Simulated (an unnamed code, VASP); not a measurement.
**Y in VASP and in the unnamed code**

```
Y
1.0
     5.24769    0.00000    0.00000
    -2.62385    4.54464    0.00000
     0.00000    0.00000    3.26724
Y
3
Direct
  0.00000 0.00000 0.00000
  0.33333 0.66667 0.50000
  0.66667 0.33333 0.50000
```

Alike in both runs: task single point; functional LDA; k mesh 8 × 8 × 10; occupations fermi-dirac, width 0.1 eV; no spin polarisation.

```csv
,VASP,unnamed code
version,VASP 6.6.1,unnamed code
potentials or method,"VASP PAW LDA potentials, release 64 (Y_sv), cutoff 520 eV","plane waves (420 eV) with PAW, scalar-relativistic"
valence electrons in the cell,33,33
```

The unnamed code gave:

```
pressure (GPa)                                                : 6.9
traceless stress, the component that is largest in VASP (GPa) : -0.60
```

Which values does VASP return?

Pressure (GPa): 6.7; traceless stress, the component that is largest in VASP (GPa): -0.61.

LDA's correlation is that of Perdew and Zunger in VASP and of Perdew and Wang (1992) in the unnamed code.
